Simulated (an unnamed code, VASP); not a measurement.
C6F: VASP beside the unnamed code

INCAR

```
  PREC = Accurate
  ENCUT = 520
  EDIFF = 1E-6
  ISMEAR = 0
  SIGMA = 0.1
  LREAL = F
  LASPH = T
  NELM = 80
  ALGO = Normal
  ISIF = 2
  LWAVE = F
  LCHARG = T
  LDIPOL = T
  IDIPOL = 3
  DIPOL = 0.5 0.5 0.307
  GGA = PE
  LELF = T
  LVHAR = T
  LVACPOTAV = T
  NBANDS = 44
```

File KPOINTS:

```
Automatic mesh
0
Gamma
  6 3 1
```

The input POSCAR:

```
C6F
1.0
    4.9326910638      0.0000000000      0.0000000000
   -1.2331727660      8.7858796651      0.0000000000
    0.0000000000      0.0000000000     22.7907133841
C F
12 2
Direct
    0.0197005045      0.0788020181      0.1755100831
    0.5197005045      0.0788020181      0.1755100831
    0.2746256306      0.0985025226      0.2058124647
    0.7746256306      0.0985025226      0.2058124647
    0.2844758829      0.1379035317      0.2664172279
    0.7844758829      0.1379035317      0.2664172279
    0.0392967069      0.1571967486      0.2959398808
    0.5392967069      0.1571967486      0.2959398808
    0.0496769807      0.1987213712      0.3592739175
    0.5496769807      0.1987213712      0.3592739175
    0.3040736564      0.2163109051      0.3857147091
    0.8040736564      0.2163109051      0.3857147091
    0.3040736564      0.0848862087      0.4629391457
    0.3040736564      0.3477356016      0.4629391457
```

Input for the unnamed code:

```yaml
crystal:
  lattice:
    - [4.9326910638, 0.0, 0.0]
    - [-1.233172766, 8.7858796651, 0.0]
    - [0.0, 0.0, 22.7907133841]
  atoms:
    - { symbol: C, position: [0.0197005045, 0.0788020181, 0.1755100831] }
    - { symbol: C, position: [0.5197005045, 0.0788020181, 0.1755100831] }
    - { symbol: C, position: [0.2746256306, 0.0985025226, 0.2058124647] }
    - { symbol: C, position: [0.7746256306, 0.0985025226, 0.2058124647] }
    - { symbol: C, position: [0.2844758829, 0.1379035317, 0.2664172279] }
    - { symbol: C, position: [0.7844758829, 0.1379035317, 0.2664172279] }
    - { symbol: C, position: [0.0392967069, 0.1571967486, 0.2959398808] }
    - { symbol: C, position: [0.5392967069, 0.1571967486, 0.2959398808] }
    - { symbol: C, position: [0.0496769807, 0.1987213712, 0.3592739175] }
    - { symbol: C, position: [0.5496769807, 0.1987213712, 0.3592739175] }
    - { symbol: C, position: [0.3040736564, 0.2163109051, 0.3857147091] }
    - { symbol: C, position: [0.8040736564, 0.2163109051, 0.3857147091] }
    - { symbol: F, position: [0.3040736564, 0.0848862087, 0.4629391457] }
    - { symbol: F, position: [0.3040736564, 0.3477356016, 0.4629391457] }
basis:
  ecutwfc: 420
kpoints:
  mp_grid: { grid: [6, 3, 1] }
hamiltonian:
  xc: pbe
  pseudopotentials: { kind: paw, paw: { folder: soft_1 } }
scf:
  occupations: { method: gaussian, width: 0.1 }
output:
  forces: true
  eigenvalues: true
efield:
  axis: 3
  dipole_correction: true
  ramp_width: 0.04
```

Alike in both runs: task single point; functional PBE; k mesh 6 × 3 × 1; occupations gaussian, width 0.1 eV; no spin polarisation.

|  | VASP | unnamed code |
| --- | --- | --- |
| version | VASP 6.6.1 | unnamed code |
| potentials or method | VASP PAW PBE potentials, release 64 (C, F) | scalar-relativistic, plane waves, PAW |
| plane-wave cutoff (eV) | 520 | 420 |
| valence electrons in the cell | 62 | 62 |

```csv
,VASP,unnamed code,unnamed code less VASP
gap on the k mesh at the Fermi level (eV),none,none,-
rms of the force components (eV/Å),1.335,1.340,+0.0048
"work function, face that differs most (eV)",6.25,6.26,+0.003
```

Atom by atom the forces differ by 0.014 eV/Å (rms over components). A gap of «none» marks a metal or a gap that the smearing closes.

Run times:

|  | VASP | unnamed code |
| --- | --- | --- |
| wall time | not given | 82 s |
| run on | 1 core | 1 thread |
| processor | Intel Xeon 8259CL | Arm Neoverse V2 |
| launch command | `mpirun -np 1 vasp_std > vasp.out` | `dft run input.yaml --threads 1 --pin off --max-ram 3072MiB --backend cpu --events-out ev --progress --plain --runs-dir out` |

Each run was timed once on a shared host, so it is rough. A time includes anything else that the run computed. The unnamed code was a development build.
